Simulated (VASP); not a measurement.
# AlCo (rocksalt type) (Fm-3m) in VASP: further runs

The runs below take AlCo (rocksalt type) through relaxation of cell and atoms, with PBE.

Program: VASP 6.6.1. These are calculated values, not measurements. Logs are shortened: lines on timing, memory, paths and dates and some standing lists are left out, and cuts for length are marked.

## Step 1: The cell of the first run

It takes space group Fm-3m (No. 225, cubic). Conventional cell: a = 4.409 Å, b = 4.409 Å, c = 4.409 Å, α = 90.00°, β = 90.00°, γ = 90.00°. Co (site symmetry m-3m) has 6 Al at 2.20 Å within 2.9 Å. Within 2.9 Å of Al (site symmetry m-3m) lie 6 Co at 2.20 Å.

## Step 2: Relaxation of cell and atoms, PBE, target pressure 50 GPa, at which the enthalpy is minimised

Contents of INCAR:

```
ALGO = Normal
EDIFF = 1E-6
EDIFFG = -0.005
ENCUT = 600
GGA = PE
IBRION = 2
ISIF = 3
ISMEAR = -1
LASPH = T
LCHARG = F
LREAL = F
LWAVE = F
NELM = 60
NSW = 60
PREC = Accurate
PSTRESS = 500.0
SIGMA = 0.08
```

Contents of KPOINTS:

```
k-points
0
Gamma
  15 15 15
```

Contents of POSCAR:

```
AlCo
1.0
    0.0000000000      2.2046189108      2.2046189108
    2.2046189108      0.0000000000      2.2046189108
    2.2046189108      2.2046189108      0.0000000000
Co Al
1 1
Direct
    0.0000000000      0.0000000000      0.0000000000
    0.5000000000      0.5000000000      0.5000000000
```

Potentials or basis: VASP PAW PBE potentials, release 64 (Co, Al).

The run is started by

```console
$ cat potpaw_PBE.64/Co/POTCAR potpaw_PBE.64/Al/POTCAR > POTCAR
$ mpirun -np 1 vasp_std > vasp.out
```

OUTCAR:

```text
EDIFF = 1E-6
   EDIFFG = -0.005
   ENCUT = 600
   GGA = PE
   IBRION = 2
   ISIF = 3
   ISMEAR = -1
   LASPH = T
   LREAL = F
   NELM = 60
   NSW = 60
   PREC = Accurate
   PSTRESS = 500.0

 ion  position               nearest neighbor table
   1  0.000  0.000  0.000-   2 2.20   2 2.20   2 2.20   2 2.20   2 2.20   2 2.20
   2  0.500  0.500  0.500-   1 2.20   1 2.20   1 2.20   1 2.20   1 2.20   1 2.20

  LATTYP: Found a face centered cubic cell.
 ALAT       =     4.4092378216

  Lattice vectors:

 A1 = (   0.0000000000,   2.2046189108,   2.2046189108)
 A2 = (   2.2046189108,   0.0000000000,   2.2046189108)
 A3 = (   2.2046189108,   2.2046189108,   0.0000000000)

Analysis of symmetry for initial positions (statically):
=====================================================================
 Subroutine PRICEL returns:
 Original cell was already a primitive cell.

 Routine SETGRP: Setting up the symmetry group for a
 face centered cubic supercell.

 Subroutine GETGRP returns: Found 48 space group operations
 (whereof 48 operations were pure point group operations)
 out of a pool of 48 trial point group operations.

The static configuration has the point symmetry O_h .

Analysis of symmetry for dynamics (positions and initial velocities):
=====================================================================
 Subroutine PRICEL returns:
 Original cell was already a primitive cell.

 Routine SETGRP: Setting up the symmetry group for a
 face centered cubic supercell.

 Subroutine GETGRP returns: Found 48 space group operations
 (whereof 48 operations were pure point group operations)
 out of a pool of 48 trial point group operations.

The dynamic configuration has the point symmetry O_h .

 Subroutine INISYM returns: Found 48 space group operations
 (whereof 48 operations are pure point group operations),
 and found     1 'primitive' translations

----------------------------------------------------------------------------------------

                                     Primitive cell

  volume of cell :      21.4304

  direct lattice vectors                    reciprocal lattice vectors
     0.000000000  2.204618911  2.204618911    -0.226796567  0.226796567  0.226796567
     2.204618911  0.000000000  2.204618911     0.226796567 -0.226796567  0.226796567
     2.204618911  2.204618911  0.000000000     0.226796567  0.226796567 -0.226796567

  length of vectors
     3.117801964  3.117801964  3.117801964     0.392823177  0.392823177  0.392823177

  position of ions in fractional coordinates (direct lattice)
     0.000000000  0.000000000  0.000000000
     0.500000000  0.500000000  0.500000000

  ion indices of the primitive-cell ions
   primitive index   ion index
                 1           1
                 2           2

----------------------------------------------------------------------------------------

 KPOINTS: k-points

Automatic generation of k-mesh.
 Grid dimensions read from file:
 generate k-points for:   15   15   15

 Generating k-lattice:

  Cartesian coordinates                     Fractional coordinates (reciprocal lattice)
    -0.015119771  0.015119771  0.015119771     0.066666667  0.000000000  0.000000000
     0.015119771 -0.015119771  0.015119771     0.000000000  0.066666667  0.000000000
     0.015119771  0.015119771 -0.015119771     0.000000000  0.000000000  0.066666667

  Length of vectors
     0.026188212  0.026188212  0.026188212

  Shift w.r.t. Gamma in fractional coordinates (k-lattice)
     0.000000000  0.000000000  0.000000000

 Subroutine IBZKPT returns following result:
 ===========================================

 Found    120 irreducible k-points:

 Following reciprocal coordinates:
            Coordinates               Weight
  0.000000  0.000000  0.000000      1.000000
  0.066667  0.000000  0.000000      8.000000
  0.133333  0.000000  0.000000      8.000000
  0.200000  0.000000  0.000000      8.000000
  0.266667  0.000000  0.000000      8.000000
  0.333333  0.000000  0.000000      8.000000
[... 16 lines left out ...]
  0.133333  0.133333  0.000000      6.000000
  0.200000  0.133333  0.000000     24.000000
 [... further k-points ...]
   k-points           NKPTS =    120   k-points in BZ     NKDIM =    120   number of bands    NBANDS=     10
   number of dos      NEDOS =    301   number of ions     NIONS =      2
   total plane-waves  NPLWV =  21952
   dimension x,y,z NGX =    28 NGY =   28 NGZ =   28
   dimension x,y,z NGXF=    56 NGYF=   56 NGZF=   56
   ions per type =               1   1
   NGX,Y,Z   is equivalent  to a cutoff of  14.93, 14.93, 14.93 a.u.
   NGXF,Y,Z  is equivalent  to a cutoff of  29.86, 29.86, 29.86 a.u.
 SYSTEM =  unknown system
   PREC   = accura    normal or accurate (medium, high low for compatibility)
   ISTART =      0    job   : 0-new  1-cont  2-samecut
   ICHARG =      2    charge: 1-file 2-atom 10-const
   ISPIN  =      1    spin polarized calculation?
   LNONCOLLINEAR =      F non collinear calculations
   LSORBIT =      F    spin-orbit coupling
   LASPH  =      T    aspherical Exc in radial PAW
   ENCUT  =  600.0 eV  44.10 Ry    6.64 a.u.   6.23  6.23  6.23*2*pi/ulx,y,z
   NELM   =     60;   NELMIN=  2; NELMDL= -5     # of ELM steps
   EDIFF  = 0.1E-05   stopping-criterion for ELM
   LREAL  =      F    real-space projection
   EDIFFG = -.5E-02   stopping-criterion for IOM
   NSW    =     60    number of steps for IOM
   IBRION =      2    ionic relax: 0-MD 1-quasi-New 2-CG
   NFREE  =      1    steps in history (QN), initial steepest desc. (CG)
   ISIF   =      3    stress and relaxation
   ISYM   =      2    0-nonsym 1-usesym 2-fastsym
   POTIM  = 0.5000    time-step for ionic-motion
   TEBEG  =    0.0;   TEEND  =   0.0 temperature during run
   PSTRESS=  500.0 pullay stress
   NELECT =      12.0000    total number of electrons
   NUPDOWN=      -1.0000    fix difference up-down
   EMIN   =  10.00;   EMAX   =-10.00  energy-range for DOS
   EFERMI =   0.00;   METHOD = LEGACY
   ISMEAR =    -1;   SIGMA  =   0.08  broadening in eV -4-tet -1-fermi 0-gaus
   EFERMI_NEDOS =   21; number of points for ismear=-14 and -15
   IALGO  =     38    algorithm
   IMIX   =      4    mixing-type and parameters
     AMIX     =   0.40;   BMIX     =  1.00
     AMIX_MAG =   1.60;   BMIX_MAG =  1.00
  volume/ion in A,a.u.               =      10.72        72.31
  Fermi-wavevector in a.u.,A,eV,Ry     =   1.349351  2.549904 24.772796  1.820749
  Thomas-Fermi vector in A             =   2.476945
   LORBIT       =      0    0 simple, 1 ext, 2 COOP (PROOUT), +10 PAW based schemes
   GGA     = PE    functional components
   LHFCALC =     F    Hartree Fock is set to
   AEXX    =    0.0000 exact exchange contribution
   IVDW    =     0    specifies the selected vdW correction
   LEPSILON=     F    determine dielectric tensor
   LRPA    =     F    only Hartree local field effects (RPA)
 conjugate gradient relaxation of ions
 non-spin polarized calculation
  energy-cutoff  :      600.00
  volume of cell :       21.43
 maximum number of plane-waves:       728
 NGX is ok and might be reduce to    28
   NGX = 13   NGY = 13   NGZ = 13

 number of electron      12.0000000 magnetization

 Free energy of the ion-electron system (eV)
  ---------------------------------------------------
  ext. energy  EPLUGINS =         0.00000000
  ---------------------------------------------------
  free energy    TOTEN  =        -9.58635741 eV

  energy without entropy =       -9.56589252  energy(sigma->0) =       -9.57612497

 E-fermi :  11.6674     XC(G=0): -12.5573

 val. band max:       11.6589477308   @ k =  -0.4000   0.4000   0.0000
 cond. band min:      11.6880695492   @ k =  -0.3333   0.4667   0.1333
 fundamental gap:      0.0291218184
 Fermi energy:        11.6673977659

 k-point     1 :       0.0000    0.0000    0.0000
  band No.  band energies     occupation
      1       0.1693      2.00000
      2       9.4561      2.00000
      3       9.4561      2.00000
      4       9.4561      2.00000
      5       9.7463      2.00000
      6       9.7463      2.00000
      7      20.8161      0.00000
      8      20.8161      0.00000
      9      20.8161      0.00000
     10      23.9252      0.00000

 k-point     2 :       0.0667    0.0000    0.0000
  band No.  band energies     occupation
      1       0.2762      2.00000
      2       9.3957      2.00000
      3       9.4825      2.00000
      4       9.4825      2.00000
      5       9.7330      2.00000
      6       9.7330      2.00000
      7      20.0319      0.00000
      8      20.7648      0.00000
      9      20.7648      0.00000
     10      23.1871      0.00000

 k-point     3 :       0.1333    0.0000    0.0000
  band No.  band energies     occupation
      1       0.5945      2.00000
      2       9.2175      2.00000
      3       9.4942      2.00000
      4       9.4942      2.00000
      5       9.7633      2.00000
      6       9.7633      2.00000
      7      18.3552      0.00000
      8      20.6344      0.00000
      9      20.6344      0.00000
     10      22.9027      0.00000

 k-point     4 :       0.2000    0.0000    0.0000
  band No.  band energies     occupation
      1       1.1174      2.00000
      2       8.9241      2.00000
      3       9.4009      2.00000
      4       9.4009      2.00000
      5       9.9328      2.00000
      6       9.9328      2.00000
      7      16.5346      0.00000
      8      20.4621      0.00000
      9      20.4621      0.00000
     10      22.7292      0.00000

 k-point     5 :       0.2667    0.0000    0.0000
  band No.  band energies     occupation
      1       1.8324      2.00000
      2       8.5017      2.00000
      3       9.2653      2.00000
      4       9.2653      2.00000
      5      10.1786      2.00000
      6      10.1786      2.00000
      7      14.8470      0.00000
      8      20.2652      0.00000
      9      20.2652      0.00000
     10      22.5223      0.00000

 k-point     6 :       0.3333    0.0000    0.0000
  band No.  band energies     occupation
      1       2.7191      2.00000
      2       7.9063      2.00000
      3       9.1342      2.00000
      4       9.1342      2.00000
      5      10.4407      2.00000
      6      10.4407      2.00000
      7      13.4540      0.00000
      8      20.0507      0.00000
      9      20.0507      0.00000
     10      22.2869      0.00000
[... 183 lines left out ...]
 k-point    21 :      -0.1333    0.0667    0.0000
  band No.  band energies     occupation
      1       0.8396      2.00000
      2       9.1019      2.00000
      3       9.4308      2.00000
      4       9.5105      2.00000
      5       9.7072      2.00000
      6       9.9181      2.00000
      7      17.7971      0.00000
      8      19.1931      0.00000
      9      21.5204      0.00000
     10      23.0673      0.00000

 k-point    22 :      -0.0667    0.0667    0.0000
  band No.  band energies     occupation
      1       0.4534      2.00000
      2       9.3035      2.00000
      3       9.4853      2.00000
      4       9.5396      2.00000
      5       9.6571      2.00000
      6       9.7880      2.00000
      7      19.4969      0.00000
      8      19.6600      0.00000
      9      21.2204      0.00000
     10      23.0197      0.00000

 k-point    23 :       0.1333    0.1333    0.0000
  band No.  band energies     occupation
      1       0.7344      2.00000
      2       9.1789      2.00000
      3       9.4659      2.00000
      4       9.6094      2.00000
      5       9.6094      2.00000
      6       9.8390      2.00000
      7      19.1498      0.00000
      8      19.1498      0.00000
      9      20.6806      0.00000
     10      21.7090      0.00000

 k-point    24 :       0.2000    0.1333    0.0000
  band No.  band energies     occupation
      1       1.1163      2.00000
      2       9.0023      2.00000
      3       9.2973      2.00000
      4       9.6257      2.00000
      5       9.7419      2.00000
      6       9.9523      2.00000
      7      17.8249      0.00000
      8      18.6034      0.00000
      9      20.8637      0.00000
     10      21.8024      0.00000

 [... further k-points ...]

------------------------ aborting loop because EDIFF is reached ----------------------------------------

  FORCE on cell =-STRESS in cart. coord.  units (eV):
  Direction    XX          YY          ZZ          XY          YZ          ZX
  --------------------------------------------------------------------------------------
  -------------------------------------------------------------------------------------
  Total        6.6787870      6.6787870      6.6787870      0.0000000      0.0000000     -0.0000000
  in kB      499.3184314    499.3184314    499.3184314      0.0000000      0.0000000     -0.0000000
  external PRESSURE =      -0.6815686 kB  Pullay stress =     500.0000000 kB

 VOLUME and BASIS-vectors are now :
 -----------------------------------------------------------------------------
  energy-cutoff  :      600.00
  volume of cell :       21.43
      direct lattice vectors                 reciprocal lattice vectors
     0.000000000  2.204618911  2.204618911    -0.226796567  0.226796567  0.226796567
     2.204618911  0.000000000  2.204618911     0.226796567 -0.226796567  0.226796567
     2.204618911  2.204618911  0.000000000     0.226796567  0.226796567 -0.226796567

 POSITION                                       TOTAL-FORCE (eV/Angst)
 -----------------------------------------------------------------------------------
      0.00000      0.00000      0.00000        -0.000000     -0.000000     -0.000000
      2.20462      2.20462      2.20462         0.000000      0.000000      0.000000
 -----------------------------------------------------------------------------------
    total drift:                               -0.000000     -0.000000      0.000000

  FREE ENERGIE OF THE ION-ELECTRON SYSTEM (eV)
  ---------------------------------------------------
  free  energy   TOTEN  =        -9.5863574103 eV

  energy  without entropy=       -9.5658925216  energy(sigma->0) =       -9.57612497

  enthalpy is  TOTEN    =        -2.8984538372 eV   P V=        6.6879035731

 reached required accuracy - stopping structural energy minimisation
```

Run time: 35 s. Hardware: 1 thread of AMD EPYC 9R14 (Zen 4), shared host; peak memory 0.15 GiB.

Results:

- Free energy: -9.5864 eV
- Pressure after relaxing: 49.9 GPa
- Band gap on the k mesh: zero (bands 6 and 7 overlap by 0.12 eV)

Final structure:
```xyz
2
Lattice="0.0000 2.2046 2.2046 2.2046 0.0000 2.2046 2.2046 2.2046 0.0000" Properties=species:S:1:pos:R:3 pbc="T T T"
Co    0.0000    0.0000    0.0000
Al    2.2046    2.2046    2.2046
```

Caveat: the relaxation stopped at its first step, so nothing moved; the cell is relaxed towards a set pressure, so the run minimises the enthalpy, not the energy; the run has no spin polarisation.

[end of part 1 of 2]

The gap in the log of VASP goes by the Fermi energy; the results here count the filled bands.